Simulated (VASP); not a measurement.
The system is NaSr2.

```
Na Sr
1.0
    -2.65695    2.65695    2.87970
     2.65695   -2.65695    2.87970
     2.65695    2.65695   -2.87970
Na Sr
1 2
Direct
  0.50000 0.50000 0.00000
  0.50000 0.00000 0.50000
  0.00000 0.50000 0.50000
```

The cell was generated, and may not be a known phase.

- Program: VASP 6.6.1
- Task: relaxation of cell and atoms
- Functional: PBE
- Potentials or basis: VASP PAW PBE potentials, release 64 (Na_pv, Sr_sv)
- Cutoff: 500 eV
- k mesh: 5 × 5 × 5
- Occupations: gaussian, width 0.2 eV
- Spin: no spin polarisation

At the start: pressure 17.7 GPa; volume 27.11 Å³/atom.

Q: How do energy, volume and symmetry change on relaxing?

A: Over 8 steps the energy falls by 1058.2 meV/atom and the volume is 62.72 Å³/atom (+131.4 %); space group I4/mmm (No. 139, to 0.1 Å) before and after.

The path:
| step | energy change (eV) | largest force (eV/Å) | pressure (GPa) | volume (Å³) |
| --- | --- | --- | --- | --- |
| 1 | 0.0000 | 0.0000 | 17.70 | 81.32 |
| 2 | -2.4715 | 0.0000 | 4.63 | 121.89 |
| 3 | -3.0314 | 0.0000 | 1.43 | 154.13 |
| 4 | -2.9420 | 0.0000 | -1.32 | 234.70 |
| 5 | -3.1564 | 0.0000 | 0.03 | 184.72 |
| 6 | -3.1561 | 0.0000 | -0.06 | 187.39 |
| 7 | -3.1719 | 0.0000 | -0.09 | 187.87 |
| 8 | -3.1747 | 0.0000 | -0.11 | 188.15 |

Final structure:
```
Na Sr
1.0
    -3.46723    3.46723    3.91267
     3.46723   -3.46723    3.91267
     3.46723    3.46723   -3.91267
Na Sr
1 2
Cartesian
  0.0000 0.0000 3.9127
  0.0000 3.4672 0.0000
  0.0000 3.4672 3.9127
```

Caveat: the volume moved by over 15 % at a fixed basis, so the end points are rough.

Cost: the PBE cell relaxation behind this (3 atoms in its input) needed 3.3 min (wall time) on one MPI rank of Intel Xeon 8481C. The command was `mpirun -np 1 vasp_std > vasp.out`. The host was shared with other jobs.
